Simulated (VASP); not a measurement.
# Pd (Fm-3m) in VASP: a series of runs, part 2 of 3

VASP 6.6.1.

## (4) Single point, PBEsol

This run uses another cell than the first one, of 10.16 Å³/atom.

Contents of INCAR:

```
SYSTEM = Pd
  ALGO = Normal
  EDIFF = 1E-6
  ENCUT = 500
  GGA = PS
  GGA_COMPAT = .False.
  ISIF = 2
  ISMEAR = -1
  LASPH = .True.
  LCHARG = .False.
  LREAL = .False.
  LWAVE = .False.
  NBANDS = 11
  NELM = 120
  PREC = Accurate
  SIGMA = 0.05
```

Contents of KPOINTS:

```
k-points
0
Gamma
  19 19 19
  0 0 0
```

Contents of POSCAR:

```
Pd
1.0
    0.0000000000      1.7189264666      1.7189264666
    1.7189264666      0.0000000000      1.7189264666
    1.7189264666      1.7189264666      0.0000000000
Pd
1
Direct
    0.0000000000      0.0000000000      0.0000000000
```

Potentials or basis: VASP PAW PBE potentials, release 64 (Pd).

Started as:

```console
$ cat potpaw_PBE.64/Pd/POTCAR > POTCAR
$ mpirun -np 1 vasp_std > vasp.out
```

OUTCAR:

```text
SYSTEM = Pd
   EDIFF = 1E-6
   ENCUT = 500
   GGA = PS
   ISIF = 2
   ISMEAR = -1
   LASPH = .True.
   LREAL = .False.
   NELM = 120
   PREC = Accurate

 ion  position               nearest neighbor table
   1  0.000  0.000  0.000-

  LATTYP: Found a face centered cubic cell.
 ALAT       =     3.4378529332

  Lattice vectors:

 A1 = (   0.0000000000,   1.7189264666,   1.7189264666)
 A2 = (   1.7189264666,   0.0000000000,   1.7189264666)
 A3 = (   1.7189264666,   1.7189264666,   0.0000000000)

Analysis of symmetry for initial positions (statically):
=====================================================================
 Subroutine PRICEL returns:
 Original cell was already a primitive cell.

 Routine SETGRP: Setting up the symmetry group for a
 face centered cubic supercell.

 Subroutine GETGRP returns: Found 48 space group operations
 (whereof 48 operations were pure point group operations)
 out of a pool of 48 trial point group operations.

The static configuration has the point symmetry O_h .

Analysis of symmetry for dynamics (positions and initial velocities):
=====================================================================
 Subroutine PRICEL returns:
 Original cell was already a primitive cell.

 Routine SETGRP: Setting up the symmetry group for a
 face centered cubic supercell.

 Subroutine GETGRP returns: Found 48 space group operations
 (whereof 48 operations were pure point group operations)
 out of a pool of 48 trial point group operations.

The dynamic configuration has the point symmetry O_h .

 Subroutine INISYM returns: Found 48 space group operations
 (whereof 48 operations are pure point group operations),
 and found     1 'primitive' translations

----------------------------------------------------------------------------------------
[... 114 lines left out ...]
  Thomas-Fermi vector in A             =   2.721182
   LORBIT       =      0    0 simple, 1 ext, 2 COOP (PROOUT), +10 PAW based schemes
   GGA     = PS    functional components
   LHFCALC =     F    Hartree Fock is set to
   AEXX    =    0.0000 exact exchange contribution
   IVDW    =     0    specifies the selected vdW correction
   LEPSILON=     F    determine dielectric tensor
   LRPA    =     F    only Hartree local field effects (RPA)
 non-spin polarized calculation
  energy-cutoff  :      500.00
  volume of cell :       10.16
 maximum number of plane-waves:       271
 NGX is ok and might be reduce to    18

 number of electron      10.0000004 magnetization

 Free energy of the ion-electron system (eV)
  ---------------------------------------------------
  ext. energy  EPLUGINS =         0.00000000
  ---------------------------------------------------
  free energy    TOTEN  =        -4.17085292 eV

  energy without entropy =       -4.15727524  energy(sigma->0) =       -4.16406408

 E-fermi :  17.5351     XC(G=0): -15.8211

 val. band max:       17.5246709626   @ k =   0.4211   0.3684   0.0000
 cond. band min:      17.5460458644   @ k =  -0.2632   0.4211   0.1579
 fundamental gap:      0.0213749018
 Fermi energy:        17.5351324453

 k-point     1 :       0.0000    0.0000    0.0000
  band No.  band energies     occupation
      1       6.9389      2.00000
      2      12.3153      2.00000
      3      12.3153      2.00000
      4      12.3153      2.00000
      5      15.2914      2.00000
      6      15.2914      2.00000
      7      33.8471      0.00000
      8      40.9430      0.00000
      9      40.9430      0.00000
     10      40.9430      0.00000
     11      41.9512      0.00000
[... 309 lines left out ...]
 k-point    24 :      -0.2632    0.0526    0.0000
  band No.  band energies     occupation
      1       9.0248      2.00000
      2      12.5548      2.00000
      3      12.8110      2.00000
      4      12.8874      2.00000
      5      15.3528      2.00000
      6      16.3897      2.00000
      7      33.5318      0.00000
      8      36.7014      0.00000
      9      41.9633      0.00000
     10      44.4501      0.00000
     11      45.6272      0.00000

 [... further k-points ...]

------------------------ aborting loop because EDIFF is reached ----------------------------------------

  FORCE on cell =-STRESS in cart. coord.  units (eV):
  Direction    XX          YY          ZZ          XY          YZ          ZX
  --------------------------------------------------------------------------------------
  -------------------------------------------------------------------------------------
  Total       12.0341720     12.0341720     12.0341720      0.0000000      0.0000000     -0.0000000
  in kB     1898.1254144   1898.1254144   1898.1254144      0.0000000      0.0000000     -0.0000000
  external PRESSURE =    1898.1254144 kB  Pullay stress =       0.0000000 kB

 VOLUME and BASIS-vectors are now :
 -----------------------------------------------------------------------------
  energy-cutoff  :      500.00
  volume of cell :       10.16
      direct lattice vectors                 reciprocal lattice vectors
     0.000000000  1.718926467  1.718926467    -0.290879226  0.290879226  0.290879226
     1.718926467  0.000000000  1.718926467     0.290879226 -0.290879226  0.290879226
     1.718926467  1.718926467  0.000000000     0.290879226  0.290879226 -0.290879226

 POSITION                                       TOTAL-FORCE (eV/Angst)
 -----------------------------------------------------------------------------------
      0.00000      0.00000      0.00000         0.000000      0.000000      0.000000
 -----------------------------------------------------------------------------------
    total drift:                               -0.000000     -0.000000     -0.000000

  FREE ENERGIE OF THE ION-ELECTRON SYSTEM (eV)
  ---------------------------------------------------
  free  energy   TOTEN  =        -4.1708529209 eV

  energy  without entropy=       -4.1572752382  energy(sigma->0) =       -4.16406408
```

It used 13 s of CPU time on 1 thread of Intel Xeon 8259CL, on a shared host.

What came out:

* Free energy: -4.1709 eV
* Pressure: 189.8 GPa
* Band gap on the k mesh: zero (bands 5 and 6 overlap by 2.98 eV)

Caveat: the cell stands under pressure; the PAW data sets were made with another functional, which shifts forces and pressure a little.

## (5) Single point, PBEsol

This run uses another cell than the first one, of 14.55 Å³/atom.

Contents of INCAR:

```
PREC     = Accurate       # precision mode
ENCUT    = 500            # plane-wave cutoff, eV
EDIFF    = 1E-6           # SCF threshold, eV
ISMEAR   = -1             # smearing method
SIGMA    = 0.05           # smearing width, eV
LREAL    = F              # projectors in reciprocal space
LASPH    = T              # aspherical terms in the spheres
NELM     = 120            # most SCF steps
ALGO     = Normal         # electronic algorithm
ISIF     = 2              # what is computed and relaxed
LWAVE    = F              # write WAVECAR
LCHARG   = F              # write CHGCAR
GGA      = PS             # functional
NBANDS   = 11             # bands
GGA_COMPAT= F
```

Contents of KPOINTS:

```
regular mesh
0
Gamma
  18 18 18
```

Contents of POSCAR:

```
Pd
1.0
    0.0000000000      1.9376820530      1.9376820530
    1.9376820530      0.0000000000      1.9376820530
    1.9376820530      1.9376820530      0.0000000000
Pd
1
Direct
    0.0000000000      0.0000000000      0.0000000000
```

Potentials or basis: VASP PAW PBE potentials, release 64 (Pd).

Started as:

```console
$ cat potpaw_PBE.64/Pd/POTCAR > POTCAR
$ mpirun -np 1 vasp_std > vasp.out
```

OUTCAR:

```text
PREC = Accurate
   ENCUT = 500
   EDIFF = 1E-6
   ISMEAR = -1
   LREAL = F
   LASPH = T
   NELM = 120
   ISIF = 2
   GGA = PS

 ion  position               nearest neighbor table
   1  0.000  0.000  0.000-

  LATTYP: Found a face centered cubic cell.
 ALAT       =     3.8753641060

  Lattice vectors:

 A1 = (   0.0000000000,   1.9376820530,   1.9376820530)
 A2 = (   1.9376820530,   0.0000000000,   1.9376820530)
 A3 = (   1.9376820530,   1.9376820530,   0.0000000000)

Analysis of symmetry for initial positions (statically):
=====================================================================
 Subroutine PRICEL returns:
 Original cell was already a primitive cell.

 Routine SETGRP: Setting up the symmetry group for a
 face centered cubic supercell.

 Subroutine GETGRP returns: Found 48 space group operations
 (whereof 48 operations were pure point group operations)
 out of a pool of 48 trial point group operations.

The static configuration has the point symmetry O_h .

Analysis of symmetry for dynamics (positions and initial velocities):
=====================================================================
 Subroutine PRICEL returns:
 Original cell was already a primitive cell.

 Routine SETGRP: Setting up the symmetry group for a
 face centered cubic supercell.

 Subroutine GETGRP returns: Found 48 space group operations
 (whereof 48 operations were pure point group operations)
 out of a pool of 48 trial point group operations.

The dynamic configuration has the point symmetry O_h .

 Subroutine INISYM returns: Found 48 space group operations
 (whereof 48 operations are pure point group operations),
 and found     1 'primitive' translations

----------------------------------------------------------------------------------------

                                     Primitive cell

  volume of cell :      14.5505

  direct lattice vectors                    reciprocal lattice vectors
     0.000000000  1.937682053  1.937682053    -0.258040270  0.258040270  0.258040270
     1.937682053  0.000000000  1.937682053     0.258040270 -0.258040270  0.258040270
     1.937682053  1.937682053  0.000000000     0.258040270  0.258040270 -0.258040270

  length of vectors
     2.740296239  2.740296239  2.740296239     0.446938858  0.446938858  0.446938858

  position of ions in fractional coordinates (direct lattice)
     0.000000000  0.000000000  0.000000000

  ion indices of the primitive-cell ions
   primitive index   ion index
                 1           1

----------------------------------------------------------------------------------------

 KPOINTS: regular mesh

Automatic generation of k-mesh.
 Grid dimensions read from file:
 generate k-points for:   18   18   18

 Generating k-lattice:

  Cartesian coordinates                     Fractional coordinates (reciprocal lattice)
    -0.014335571  0.014335571  0.014335571     0.055555556  0.000000000  0.000000000
     0.014335571 -0.014335571  0.014335571     0.000000000  0.055555556  0.000000000
     0.014335571  0.014335571 -0.014335571     0.000000000  0.000000000  0.055555556

  Length of vectors
     0.024829937  0.024829937  0.024829937

  Shift w.r.t. Gamma in fractional coordinates (k-lattice)
     0.000000000  0.000000000  0.000000000

 Subroutine IBZKPT returns following result:
 ===========================================

 Found    195 irreducible k-points:

 Following reciprocal coordinates:
            Coordinates               Weight
  0.000000  0.000000  0.000000      1.000000
  0.055556  0.000000  0.000000      8.000000
  0.111111  0.000000  0.000000      8.000000
  0.166667  0.000000  0.000000      8.000000
  0.222222  0.000000  0.000000      8.000000
  0.277778  0.000000  0.000000      8.000000
[... 16 lines left out ...]
 -0.277778  0.055556  0.000000     24.000000
 -0.222222  0.055556  0.000000     24.000000
 [... further k-points ...]
   k-points           NKPTS =    195   k-points in BZ     NKDIM =    195   number of bands    NBANDS=     11
   number of dos      NEDOS =    301   number of ions     NIONS =      1
   total plane-waves  NPLWV =   8000
   dimension x,y,z NGX =    20 NGY =   20 NGZ =   20
   dimension x,y,z NGXF=    40 NGYF=   40 NGZF=   40
   ions per type =               1
   NGX,Y,Z   is equivalent  to a cutoff of  12.13, 12.13, 12.13 a.u.
   NGXF,Y,Z  is equivalent  to a cutoff of  24.27, 24.27, 24.27 a.u.
 SYSTEM =  unknown system
   PREC   = accura    normal or accurate (medium, high low for compatibility)
   ISTART =      0    job   : 0-new  1-cont  2-samecut
   ICHARG =      2    charge: 1-file 2-atom 10-const
   ISPIN  =      1    spin polarized calculation?
   LNONCOLLINEAR =      F non collinear calculations
   LSORBIT =      F    spin-orbit coupling
   LASPH  =      T    aspherical Exc in radial PAW
   ENCUT  =  500.0 eV  36.75 Ry    6.06 a.u.   5.00  5.00  5.00*2*pi/ulx,y,z
   NELM   =    120;   NELMIN=  2; NELMDL= -5     # of ELM steps
   EDIFF  = 0.1E-05   stopping-criterion for ELM
   LREAL  =      F    real-space projection
   EDIFFG = 0.1E-04   stopping-criterion for IOM
   NSW    =      0    number of steps for IOM
   IBRION =     -1    ionic relax: 0-MD 1-quasi-New 2-CG
   NFREE  =      0    steps in history (QN), initial steepest desc. (CG)
   ISIF   =      2    stress and relaxation
   ISYM   =      2    0-nonsym 1-usesym 2-fastsym
   POTIM  = 0.5000    time-step for ionic-motion
   TEBEG  =    0.0;   TEEND  =   0.0 temperature during run
   PSTRESS=    0.0 pullay stress
   NELECT =      10.0000    total number of electrons
   NUPDOWN=      -1.0000    fix difference up-down
   EMIN   =  10.00;   EMAX   =-10.00  energy-range for DOS
   EFERMI =   0.00;   METHOD = LEGACY
   ISMEAR =    -1;   SIGMA  =   0.05  broadening in eV -4-tet -1-fermi 0-gaus
   EFERMI_NEDOS =   21; number of points for ismear=-14 and -15
   IALGO  =     38    algorithm
   IMIX   =      4    mixing-type and parameters
     AMIX     =   0.40;   BMIX     =  1.00
     AMIX_MAG =   1.60;   BMIX_MAG =  1.00
  volume/ion in A,a.u.               =      14.55        98.19
  Fermi-wavevector in a.u.,A,eV,Ry     =   1.444715  2.730116 28.398117  2.087203
  Thomas-Fermi vector in A             =   2.562979
   LORBIT       =      0    0 simple, 1 ext, 2 COOP (PROOUT), +10 PAW based schemes
   GGA     = PS    functional components
   LHFCALC =     F    Hartree Fock is set to
   AEXX    =    0.0000 exact exchange contribution
   IVDW    =     0    specifies the selected vdW correction
   LEPSILON=     F    determine dielectric tensor
   LRPA    =     F    only Hartree local field effects (RPA)
 non-spin polarized calculation
  energy-cutoff  :      500.00
  volume of cell :       14.55
 maximum number of plane-waves:       380
   NGX =  9   NGY =  9   NGZ =  9

 number of electron      10.0000002 magnetization

 Free energy of the ion-electron system (eV)
  ---------------------------------------------------
  ext. energy  EPLUGINS =         0.00000000
  ---------------------------------------------------
  free energy    TOTEN  =        -5.97291633 eV

  energy without entropy =       -5.95508795  energy(sigma->0) =       -5.96400214

 E-fermi :   9.8593     XC(G=0): -13.4651

 val. band max:        9.8563935910   @ k =   0.5000   0.1111   0.0000
 cond. band min:       9.8596309232   @ k =   0.4444   0.1667   0.0000
 fundamental gap:      0.0032373322
 Fermi energy:         9.8593294234

 k-point     1 :       0.0000    0.0000    0.0000
  band No.  band energies     occupation
      1       2.5057      2.00000
      2       6.9356      2.00000
      3       6.9356      2.00000
      4       6.9356      2.00000
      5       8.6049      2.00000
      6       8.6049      2.00000
      7      26.9850      0.00000
      8      31.8333      0.00000
      9      31.8333      0.00000
     10      31.8333      0.00000
     11      35.9027      0.00000
[... 309 lines left out ...]
 k-point    24 :      -0.2222    0.0556    0.0000
  band No.  band energies     occupation
      1       4.2447      2.00000
      2       6.6932      2.00000
      3       7.2691      2.00000
      4       7.3059      2.00000
      5       8.4760      2.00000
      6       9.0158      2.00000
      7      24.8277      0.00000
      8      28.0832      0.00000
      9      32.1446      0.00000
     10      34.4853      0.00000
     11      34.9150      0.00000

 [... further k-points ...]

------------------------ aborting loop because EDIFF is reached ----------------------------------------

  FORCE on cell =-STRESS in cart. coord.  units (eV):
  Direction    XX          YY          ZZ          XY          YZ          ZX
  --------------------------------------------------------------------------------------
  -------------------------------------------------------------------------------------
  Total       -0.0259100     -0.0259100     -0.0259100     -0.0000000      0.0000000      0.0000000
  in kB       -2.8529887     -2.8529887     -2.8529887     -0.0000000      0.0000000      0.0000000
  external PRESSURE =      -2.8529887 kB  Pullay stress =       0.0000000 kB

 VOLUME and BASIS-vectors are now :
 -----------------------------------------------------------------------------
  energy-cutoff  :      500.00
  volume of cell :       14.55
      direct lattice vectors                 reciprocal lattice vectors
     0.000000000  1.937682053  1.937682053    -0.258040270  0.258040270  0.258040270
     1.937682053  0.000000000  1.937682053     0.258040270 -0.258040270  0.258040270
     1.937682053  1.937682053  0.000000000     0.258040270  0.258040270 -0.258040270

 POSITION                                       TOTAL-FORCE (eV/Angst)
 -----------------------------------------------------------------------------------
      0.00000      0.00000      0.00000         0.000000     -0.000000      0.000000
 -----------------------------------------------------------------------------------
    total drift:                                0.000000     -0.000000     -0.000000

  FREE ENERGIE OF THE ION-ELECTRON SYSTEM (eV)
  ---------------------------------------------------
  free  energy   TOTEN  =        -5.9729163329 eV

  energy  without entropy=       -5.9550879519  energy(sigma->0) =       -5.96400214
```

It used 14 s of CPU time on 1 thread of Intel Xeon 8259CL, on a shared host.

Results:

| Quantity | Value |
| --- | --- |
| Free energy | -5.9729 eV |
| Pressure | -0.3 GPa |
| Band gap on the k mesh | zero (bands 5 and 6 overlap by 1.62 eV) |

Caveat: the PAW data sets were made with another functional, which shifts forces and pressure a little.

## (6) Relaxation of cell and atoms, PBEsol, target pressure 190 GPa, at which the enthalpy is minimised

This run uses another cell than the first one, of 10.15 Å³/atom.

Contents of INCAR:

```
SYSTEM = Pd
ALGO     = Normal         ! electronic algorithm
EDIFF    = 1E-7           ! SCF threshold, eV
EDIFFG   = -0.005         ! ionic threshold
ENCUT    = 500            ! plane-wave cutoff, eV
GGA      = PS             ! functional
GGA_COMPAT= .FALSE.      
IBRION   = 2              ! ionic algorithm
ISIF     = 3              ! what is computed and relaxed
ISMEAR   = -1             ! smearing method
LASPH    = .TRUE.         ! aspherical terms in the spheres
LCHARG   = .FALSE.        ! write CHGCAR
LREAL    = .FALSE.        ! projectors in reciprocal space
LWAVE    = .FALSE.        ! write WAVECAR
NELM     = 120            ! most SCF steps
NELMIN   = 4            
NSW      = 32             ! ionic steps
PREC     = Accurate       ! precision mode
PSTRESS  = 1900.0       
SIGMA    = 0.05           ! smearing width, eV
```

Contents of KPOINTS:

```
k-points
0
G
  19 19 19
  0 0 0
```

Contents of POSCAR:

```
Pd
1.0
    0.0000000000      1.7187366979      1.7187366979
    1.7187366979      0.0000000000      1.7187366979
    1.7187366979      1.7187366979      0.0000000000
Pd
1
Direct
    0.0000000000      0.0000000000      0.0000000000
```

Potentials or basis: VASP PAW PBE potentials, release 64 (Pd).

Started as:

```console
$ cat potpaw_PBE.64/Pd/POTCAR > POTCAR
$ mpirun -np 1 vasp_std > vasp.out
```

Run time: 32 s. Hardware: 1 thread of Intel Xeon 8259CL, shared host; peak memory 0.14 GiB.

The run converged. Its results:

| Item | Value |
| --- | --- |
| Free energy | -4.1685 eV |
| Relaxed volume | 10.16 Å³/atom |
| Relaxed cell | a = 2.431 Å, b = 2.431 Å, c = 2.431 Å, α = 60.00°, β = 60.00°, γ = 60.00° |
| Space group after relaxing (to 0.1 Å) | Fm-3m (No. 225) |
| Energy change on relaxing (the run minimises the enthalpy) | -1.7 meV/atom |
| Ionic steps | 3 |
| Pressure after relaxing | 190.0 GPa |
| Band gap on the k mesh | zero (bands 5 and 6 overlap by 2.98 eV) |

Step by step:
```
step  energy change (eV)  largest force (eV/Å)  pressure (GPa)  volume (Å³)
   1              0.0000                0.0000          190.16        10.15
   2             -0.0174                0.0000          188.70        10.17
   3             -0.0017                0.0000          190.02        10.16
```

Final structure:
```
CELL_PARAMETERS angstrom
0.00000 1.71882 1.71882
1.71882 0.00000 1.71882
1.71882 1.71882 0.00000
ATOMIC_POSITIONS crystal
Pd 0.00000 0.00000 0.00000
```

Levels at points of the mesh, in eV from the Fermi level:
```
           k point  band 3  band 4  band 5  band 6  band 7  band 8
(0.00, 0.00, 0.00)   -5.22   -5.22   -2.24   -2.24   16.31   23.41
```

Caveat: the cell is relaxed towards a set pressure, so the run minimises the enthalpy, not the energy; the PAW data sets were made with another functional, which shifts forces and pressure a little.

(Continued in part 3 of 3.)

The gap in the log of VASP goes by the Fermi energy; the results here count the filled bands.